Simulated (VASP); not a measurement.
# CuAu in VASP: notebook

CuAu is run at these levels: PBE; tasks: single point, relaxation of cell and atoms.

Program: VASP 6.6.1. These are calculated values, not measurements. Logs are shortened: lines on timing, memory, paths and dates and some standing lists are left out, and cuts for length are marked.

**1. The cell of the first run**

Symmetry: P4/mmm, No. 123, tetragonal system. Conventional cell: a = 3.086 Å, b = 3.086 Å, c = 3.138 Å, α = 90.00°, β = 90.00°, γ = 90.00°. Within 3.5 Å of Cu (site symmetry 4/mmm) lie 8 Au at 2.69 Å and 6 Cu at 3.09 to 3.14 Å. Within 3.5 Å of Au (site symmetry 4/mmm) lie 8 Cu at 2.69 Å and 6 Au at 3.09 to 3.14 Å.

**2. Single point, PBE**

INCAR reads:

```
ALGO     = Fast           # electronic algorithm
EDIFF    = 1E-7           # SCF threshold, eV
ENCUT    = 520            # plane-wave cutoff, eV
GGA      = PE             # functional
ISIF     = 2              # what is computed and relaxed
ISMEAR   = 0              # smearing method
LASPH    = T              # aspherical terms in the spheres
LCHARG   = T              # write CHGCAR
LELF     = T              # ELF
LREAL    = F              # projectors in reciprocal space
LVHAR    = T            
LWAVE    = F              # write WAVECAR
NBANDS   = 18             # bands
NELM     = 100            # most SCF steps
PREC     = Accurate       # precision mode
SIGMA    = 0.1            # smearing width, eV
```

KPOINTS reads:

```
k-points
0
Gamma
  6 6 6
```

POSCAR reads:

```
CuAu
1.0
    3.0864771051      0.0000000000      0.0000000000
    0.0000000000      3.0864771051      0.0000000000
    0.0000000000      0.0000000000      3.1384815387
Cu Au
1 1
Direct
    0.5000000000      0.5000000000      0.5000000000
    0.0000000000      0.0000000000      0.0000000000
```

Potentials or basis: VASP PAW PBE potentials, release 64 (Cu, Au).

On the command line:

```console
$ cat potpaw_PBE.64/Cu/POTCAR potpaw_PBE.64/Au/POTCAR > POTCAR
$ mpirun -np 1 vasp_std > vasp.out
```

OUTCAR:

```text
EDIFF = 1E-7
   ENCUT = 520
   GGA = PE
   ISIF = 2
   ISMEAR = 0
   LASPH = T
   LREAL = F
   NELM = 100
   PREC = Accurate

 ion  position               nearest neighbor table
   1  0.500  0.500  0.500-   2 2.69   2 2.69   2 2.69   2 2.69   2 2.69   2 2.69   2 2.69   2 2.69

   2  0.000  0.000  0.000-   1 2.69   1 2.69   1 2.69   1 2.69   1 2.69   1 2.69   1 2.69   1 2.69

  LATTYP: Found a simple tetragonal cell.
 ALAT       =     3.0864771051
 C/A-ratio  =     1.0168491234

  Lattice vectors:

 A1 = (   3.0864771051,   0.0000000000,   0.0000000000)
 A2 = (   0.0000000000,   3.0864771051,   0.0000000000)
 A3 = (   0.0000000000,   0.0000000000,   3.1384815387)

Analysis of symmetry for initial positions (statically):
=====================================================================
 Subroutine PRICEL returns:
 Original cell was already a primitive cell.

 Routine SETGRP: Setting up the symmetry group for a
 simple tetragonal supercell.

 Subroutine GETGRP returns: Found 16 space group operations
 (whereof 16 operations were pure point group operations)
 out of a pool of 16 trial point group operations.

The static configuration has the point symmetry D_4h.

Analysis of symmetry for dynamics (positions and initial velocities):
=====================================================================
 Subroutine PRICEL returns:
 Original cell was already a primitive cell.

 Routine SETGRP: Setting up the symmetry group for a
 simple tetragonal supercell.

 Subroutine GETGRP returns: Found 16 space group operations
 (whereof 16 operations were pure point group operations)
 out of a pool of 16 trial point group operations.

The dynamic configuration has the point symmetry D_4h.

 Subroutine INISYM returns: Found 16 space group operations
 (whereof 16 operations are pure point group operations),
 and found     1 'primitive' translations

----------------------------------------------------------------------------------------

                                     Primitive cell

  volume of cell :      29.8982

  direct lattice vectors                    reciprocal lattice vectors
     3.086477105  0.000000000  0.000000000     0.323993980  0.000000000  0.000000000
     0.000000000  3.086477105  0.000000000     0.000000000  0.323993980  0.000000000
     0.000000000  0.000000000  3.138481539     0.000000000  0.000000000  0.318625421

  length of vectors
     3.086477105  3.086477105  3.138481539     0.323993980  0.323993980  0.318625421

  position of ions in fractional coordinates (direct lattice)
     0.500000000  0.500000000  0.500000000
     0.000000000  0.000000000  0.000000000

  ion indices of the primitive-cell ions
   primitive index   ion index
                 1           1
                 2           2

----------------------------------------------------------------------------------------

 KPOINTS: k-points

Automatic generation of k-mesh.
 Grid dimensions read from file:
 generate k-points for:    6    6    6

 Generating k-lattice:

  Cartesian coordinates                     Fractional coordinates (reciprocal lattice)
     0.053998997  0.000000000  0.000000000     0.166666667  0.000000000  0.000000000
     0.000000000  0.053998997  0.000000000     0.000000000  0.166666667  0.000000000
     0.000000000  0.000000000  0.053104237     0.000000000  0.000000000  0.166666667

  Length of vectors
     0.053998997  0.053998997  0.053104237

  Shift w.r.t. Gamma in fractional coordinates (k-lattice)
     0.000000000  0.000000000  0.000000000

 Subroutine IBZKPT returns following result:
 ===========================================

 Found     40 irreducible k-points:

 Following reciprocal coordinates:
            Coordinates               Weight
  0.000000  0.000000  0.000000      1.000000
  0.166667  0.000000  0.000000      4.000000
  0.333333  0.000000  0.000000      4.000000
  0.500000  0.000000  0.000000      2.000000
  0.166667  0.166667  0.000000      4.000000
  0.333333  0.166667  0.000000      8.000000
[... 16 lines left out ...]
  0.333333  0.000000  0.333333      8.000000
  0.500000  0.000000  0.333333      4.000000
 [... further k-points ...]
   k-points           NKPTS =     40   k-points in BZ     NKDIM =     40   number of bands    NBANDS=     18
   number of dos      NEDOS =    301   number of ions     NIONS =      2
   total plane-waves  NPLWV =  13824
   dimension x,y,z NGX =    24 NGY =   24 NGZ =   24
   dimension x,y,z NGXF=    48 NGYF=   48 NGZF=   48
   ions per type =               1   1
   NGX,Y,Z   is equivalent  to a cutoff of  12.93, 12.93, 12.71 a.u.
   NGXF,Y,Z  is equivalent  to a cutoff of  25.85, 25.85, 25.43 a.u.
 SYSTEM =  unknown system
   PREC   = accura    normal or accurate (medium, high low for compatibility)
   ISTART =      0    job   : 0-new  1-cont  2-samecut
   ICHARG =      2    charge: 1-file 2-atom 10-const
   ISPIN  =      1    spin polarized calculation?
   LNONCOLLINEAR =      F non collinear calculations
   LSORBIT =      F    spin-orbit coupling
   LASPH  =      T    aspherical Exc in radial PAW
   ENCUT  =  520.0 eV  38.22 Ry    6.18 a.u.   5.74  5.74  5.84*2*pi/ulx,y,z
   NELM   =    100;   NELMIN=  2; NELMDL= -5     # of ELM steps
   EDIFF  = 0.1E-06   stopping-criterion for ELM
   LREAL  =      F    real-space projection
   EDIFFG = 0.1E-05   stopping-criterion for IOM
   NSW    =      0    number of steps for IOM
   IBRION =     -1    ionic relax: 0-MD 1-quasi-New 2-CG
   NFREE  =      0    steps in history (QN), initial steepest desc. (CG)
   ISIF   =      2    stress and relaxation
   ISYM   =      2    0-nonsym 1-usesym 2-fastsym
   POTIM  = 0.5000    time-step for ionic-motion
   TEBEG  =    0.0;   TEEND  =   0.0 temperature during run
   PSTRESS=    0.0 pullay stress
   NELECT =      22.0000    total number of electrons
   NUPDOWN=      -1.0000    fix difference up-down
   EMIN   =  10.00;   EMAX   =-10.00  energy-range for DOS
   EFERMI =   0.00;   METHOD = LEGACY
   ISMEAR =     0;   SIGMA  =   0.10  broadening in eV -4-tet -1-fermi 0-gaus
   EFERMI_NEDOS =   21; number of points for ismear=-14 and -15
   IALGO  =     68    algorithm
   IMIX   =      4    mixing-type and parameters
     AMIX     =   0.40;   BMIX     =  1.00
     AMIX_MAG =   1.60;   BMIX_MAG =  1.00
  volume/ion in A,a.u.               =      14.95       100.88
  Fermi-wavevector in a.u.,A,eV,Ry     =   1.477975  2.792968 29.720713  2.184411
  Thomas-Fermi vector in A             =   2.592313
   LORBIT       =      0    0 simple, 1 ext, 2 COOP (PROOUT), +10 PAW based schemes
   GGA     = PE    functional components
   LHFCALC =     F    Hartree Fock is set to
   AEXX    =    0.0000 exact exchange contribution
   IVDW    =     0    specifies the selected vdW correction
   LEPSILON=     F    determine dielectric tensor
   LRPA    =     F    only Hartree local field effects (RPA)
 non-spin polarized calculation
 RMM-DIIS sequential band-by-band and
 Gauss-broadening in eV      SIGMA  =   0.10
  energy-cutoff  :      520.00
  volume of cell :       29.90
 maximum number of plane-waves:       840
 NGX is ok and might be reduce to    24

 number of electron      21.9999983 magnetization

 Free energy of the ion-electron system (eV)
  ---------------------------------------------------
  ext. energy  EPLUGINS =         0.00000000
  ---------------------------------------------------
  free energy    TOTEN  =        -7.07559596 eV

  energy without entropy =       -7.07027984  energy(sigma->0) =       -7.07293790

 E-fermi :   8.3445     XC(G=0): -12.5133

 val. band max:        8.3308241799   @ k =   0.3333   0.1667   0.5000
 cond. band min:       8.4033388410   @ k =   0.5000   0.1667   0.3333
 fundamental gap:      0.0725146611
 Fermi energy:         8.3444530821

 k-point     1 :       0.0000    0.0000    0.0000
  band No.  band energies     occupation
      1      -1.1392      2.00000
      2       2.2670      2.00000
      3       2.2804      2.00000
      4       4.3902      2.00000
      5       4.3902      2.00000
      6       4.4769      2.00000
[... 10 lines left out ...]
     17      22.7779      0.00000
     18      27.5918      0.00000

 k-point     2 :       0.1667    0.0000    0.0000
  band No.  band energies     occupation
      1      -0.6304      2.00000
      2       2.4329      2.00000
      3       2.5451      2.00000
      4       4.2957      2.00000
      5       4.3854      2.00000
      6       4.5120      2.00000
[... 10 lines left out ...]
     17      25.2536      0.00000
     18      27.5562      0.00000

 k-point     3 :       0.3333    0.0000    0.0000
  band No.  band energies     occupation
      1       0.6794      2.00000
      2       2.8052      2.00000
      3       3.1589      2.00000
      4       4.0888      2.00000
      5       4.1852      2.00000
      6       4.8194      2.00000
[... 10 lines left out ...]
     17      25.0171      0.00000
     18      25.1371      0.00000

 k-point     4 :       0.5000    0.0000    0.0000
  band No.  band energies     occupation
      1       1.6517      2.00000
      2       3.0414      2.00000
      3       3.5203      2.00000
      4       3.9765      2.00000
      5       4.0765      2.00000
      6       5.0434      2.00000
[... 10 lines left out ...]
     17      22.0525      0.00000
     18      22.4819      0.00000

 k-point     5 :       0.1667    0.1667    0.0000
  band No.  band energies     occupation
      1      -0.1413      2.00000
      2       2.6152      2.00000
      3       2.7757      2.00000
      4       4.1283      2.00000
      5       4.2255      2.00000
      6       4.6002      2.00000
[... 10 lines left out ...]
     17      24.9986      0.00000
     18      25.8748      0.00000

 k-point     6 :       0.3333    0.1667    0.0000
  band No.  band energies     occupation
      1       1.0752      2.00000
      2       2.8582      2.00000
      3       3.2608      2.00000
      4       3.9065      2.00000
      5       4.1843      2.00000
      6       4.4914      2.00000
[... 10 lines left out ...]
     17      24.6514      0.00000
     18      25.2290      0.00000

 k-point     7 :       0.5000    0.1667    0.0000
  band No.  band energies     occupation
      1       2.0111      2.00000
      2       2.7149      2.00000
      3       3.2846      2.00000
      4       3.8000      2.00000
      5       4.3751      2.00000
      6       4.8420      2.00000
[... 10 lines left out ...]
     17      21.8592      0.00000
     18      24.3328      0.00000

 k-point     8 :       0.3333    0.3333    0.0000
  band No.  band energies     occupation
      1       1.7307      2.00000
      2       2.4971      2.00000
      3       3.6379      2.00000
      4       3.9118      2.00000
      5       4.2530      2.00000
      6       4.6596      2.00000
[... 10 lines left out ...]
     17      23.6062      0.00000
     18      24.6958      0.00000
[... 229 lines left out ...]
     17      22.4213      0.00000
     18      24.2456      0.00000

 k-point    20 :       0.5000    0.5000    0.1667
  band No.  band energies     occupation
      1       1.8575      2.00000
      2       2.8675      2.00000
      3       3.2111      2.00000
      4       3.2111      2.00000
      5       5.8738      2.00000
      6       5.9423      2.00000
[... 10 lines left out ...]
     17      20.9341      0.00000
     18      21.8604      0.00000

 k-point    21 :       0.0000    0.0000    0.3333
  band No.  band energies     occupation
      1       0.6169      2.00000
      2       2.7611      2.00000
      3       3.0898      2.00000
      4       4.1767      2.00000
      5       4.1767      2.00000
      6       4.8806      2.00000
[... 10 lines left out ...]
     17      25.0321      0.00000
     18      25.3574      0.00000

 k-point    22 :       0.1667    0.0000    0.3333
  band No.  band energies     occupation
      1       1.0149      2.00000
      2       2.8075      2.00000
      3       3.2231      2.00000
      4       3.9952      2.00000
      5       4.1481      2.00000
      6       4.5720      2.00000
[... 10 lines left out ...]
     17      24.8575      0.00000
     18      25.4975      0.00000

 k-point    23 :       0.3333    0.0000    0.3333
  band No.  band energies     occupation
      1       1.6882      2.00000
      2       2.4562      2.00000
      3       3.7297      2.00000
      4       4.0082      2.00000
      5       4.2185      2.00000
      6       4.5882      2.00000
[... 10 lines left out ...]
     17      23.8498      0.00000
     18      25.0830      0.00000

 k-point    24 :       0.5000    0.0000    0.3333
  band No.  band energies     occupation
      1       1.9318      2.00000
      2       2.2448      2.00000
      3       3.6172      2.00000
      4       3.7736      2.00000
      5       4.5452      2.00000
      6       5.8109      2.00000
[... 10 lines left out ...]
     17      23.3397      0.00000
     18      24.1069      0.00000

 [... further k-points ...]

------------------------ aborting loop because EDIFF is reached ----------------------------------------

  FORCE on cell =-STRESS in cart. coord.  units (eV):
  Direction    XX          YY          ZZ          XY          YZ          ZX
  --------------------------------------------------------------------------------------
  -------------------------------------------------------------------------------------
  Total        0.0022745      0.0022745     -0.0284874      0.0000000     -0.0000000      0.0000000
  in kB        0.1218851      0.1218851     -1.5265717      0.0000000     -0.0000000      0.0000000
  external PRESSURE =      -0.4276005 kB  Pullay stress =       0.0000000 kB

 VOLUME and BASIS-vectors are now :
 -----------------------------------------------------------------------------
  energy-cutoff  :      520.00
  volume of cell :       29.90
      direct lattice vectors                 reciprocal lattice vectors
     3.086477105  0.000000000  0.000000000     0.323993980  0.000000000  0.000000000
     0.000000000  3.086477105  0.000000000     0.000000000  0.323993980  0.000000000
     0.000000000  0.000000000  3.138481539     0.000000000  0.000000000  0.318625421

 POSITION                                       TOTAL-FORCE (eV/Angst)
 -----------------------------------------------------------------------------------
      1.54324      1.54324      1.56924         0.000000      0.000000      0.000000
      0.00000      0.00000      0.00000         0.000000      0.000000      0.000000
 -----------------------------------------------------------------------------------
    total drift:                                0.000000      0.000000     -0.000000

  FREE ENERGIE OF THE ION-ELECTRON SYSTEM (eV)
  ---------------------------------------------------
  free  energy   TOTEN  =        -7.0755959583 eV

  energy  without entropy=       -7.0702798373  energy(sigma->0) =       -7.07293790
```

It took 11 s on 1 thread of Intel Xeon 6975P-C (Granite Rapids), shared host; peak memory 0.15 GiB.

Results:

| Item | Value |
| --- | --- |
| Free energy | -7.0756 eV |
| Pressure | 0.0 GPa |
| Band gap on the k mesh | zero (bands 11 and 12 overlap by 6.14 eV) |

Levels at points of the mesh, in eV from the Fermi level:
```tsv
k point	band 8	band 9	band 10	band 11	band 12	band 13	band 14	band 15
(0.00, 0.00, 0.00)	-2.17	-1.60	-1.58	-1.58	6.46	6.98	6.98	11.74
(0.50, 0.00, 0.00)	-2.64	-2.60	-2.28	-1.51	-1.48	12.51	12.75	13.25
(0.50, 0.50, 0.00)	-1.97	-1.37	-1.37	-0.54	-0.54	2.84	5.12	12.88
(0.00, 0.00, 0.50)	-2.59	-2.59	-2.27	-1.72	-1.61	12.67	13.09	13.09
(0.50, 0.00, 0.50)	-1.98	-1.38	-1.38	-0.65	-0.64	2.67	4.97	13.28
(0.50, 0.50, 0.50)	-2.44	-1.97	-1.95	4.53	4.71	5.60	5.60	5.69
```

Caveat: spin-orbit coupling is left out, which moves the levels of the heavy elements.

[end of part 1 of 2]

The gap in the log of VASP goes by the Fermi energy; the results here count the filled bands.